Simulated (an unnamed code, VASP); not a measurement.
**Two plane-wave programs on SrTiO3**

The input INCAR:

```
ALGO = Normal
EDIFF = 1E-7
EDIFFG = -0.04
ENCUT = 600
GGA = PE
IBRION = 2
ISIF = 3
ISMEAR = 0
ISPIN = 2
LASPH = T
LCHARG = F
LMAXMIX = 4
LORBIT = 11
LREAL = F
LWAVE = F
MAGMOM = 0 0 1 1 0 0 0 0 0 0
NELM = 150
NSW = 90
PREC = Accurate
SIGMA = 0.1
```

Contents of KPOINTS:

```
k-points
0
Gamma
  4 4 4
```

Contents of POSCAR:

```
SrTiO3
1.0
   -2.7555000800      2.7555000800      3.8980000000
    2.7555000800     -2.7555000800      3.8980000000
    2.7555000800      2.7555000800     -3.8980000000
Sr Ti O
2 2 6
Direct
    0.7500000000      0.2500000000      0.5000000000
    0.2500000000      0.7500000000      0.5000000000
    0.0000000000      0.0000000000      0.0000000000
    0.5000000000      0.5000000000      0.0000000000
    0.2500000000      0.2500000000      0.0000000000
    0.7500000000      0.7500000000      0.0000000000
    0.7450999900      0.2450999900      0.9901999800
    0.2450999900      0.2549000100      0.5000000000
    0.2549000100      0.7549000100      0.0098000200
    0.7549000100      0.7450999900      0.5000000000
```

Input for the unnamed code:

```yaml
crystal:
  lattice:
    - [-2.75550008, 2.75550008, 3.898]
    - [2.75550008, -2.75550008, 3.898]
    - [2.75550008, 2.75550008, -3.898]
  atoms:
    - { symbol: Sr, position: [0.75, 0.25, 0.5] }
    - { symbol: Sr, position: [0.25, 0.75, 0.5] }
    - { symbol: Ti, position: [0.0, 0.0, 0.0], spin: 1.0 }
    - { symbol: Ti, position: [0.5, 0.5, 0.0], spin: 1.0 }
    - { symbol: O, position: [0.25, 0.25, 0.0] }
    - { symbol: O, position: [0.75, 0.75, 0.0] }
    - { symbol: O, position: [0.74509999, 0.24509999, 0.99019998] }
    - { symbol: O, position: [0.24509999, 0.25490001, 0.5] }
    - { symbol: O, position: [0.25490001, 0.75490001, 0.00980002] }
    - { symbol: O, position: [0.75490001, 0.74509999, 0.5] }
basis:
  ecutwfc: 420
kpoints:
  mp_grid: { grid: [4, 4, 4] }
hamiltonian:
  xc: pbe
scf:
  occupations: { method: gaussian, width: 0.1 }
  lower_state_search: "off"
output:
  forces: true
  stress: true
  eigenvalues: true
  populations: true
magnetization:
  spin_polarized: true
relax:
  adjacent_minimum: "off"
  f_tol: 0.04
  max_steps: 70
  cell: { stress_tol: 0.4 }
```

Alike in both runs: task relaxation of cell and atoms; functional PBE; k mesh 4 × 4 × 4; occupations gaussian, width 0.1 eV; collinear spin.

|  | VASP | unnamed code |
| --- | --- | --- |
| version | VASP 6.6.1 | unnamed code |
| potentials or method | VASP PAW PBE potentials, release 64 (Sr_sv, Ti_sv, O) | scalar-relativistic, plane waves, PAW |
| plane-wave cutoff (eV) | 600 | 420 |
| valence electrons in the cell | 80 | 80 |

```tsv
	VASP	unnamed code	unnamed code less VASP
gap on the k mesh at the Fermi level, each at its own relaxed structure (eV)	1.81	1.89	+0.077
net moment per atom (μB)	0.00	0.00	0.000
relaxed volume (Å³/atom)	12.23	12.17	-0.065
relaxed length of the cell vector where the two differ most in proportion (Å)	5.573	5.564	-0.0088
```

The unnamed code's warnings: seeded moment not kept.

Run times:

|  | unnamed code | VASP |
| --- | --- | --- |
| wall time | 146 s | not given |
| run on | 1 thread | 1 core |
| processor | Intel Xeon at 2.7 GHz | virtual AMD Turin |
| launch command | `dft run input.yaml --threads 1 --pin off --max-ram 2560MiB --backend cpu --events-out ev --progress --plain --runs-dir out` | `mpirun -np 1 vasp_std > vasp.out` |

Each run was timed once on a host shared with other jobs, which can slow it. The unnamed code's time covers its whole relaxation, of 8 steps. The unnamed code was a development build. These times show the scale of the cost.
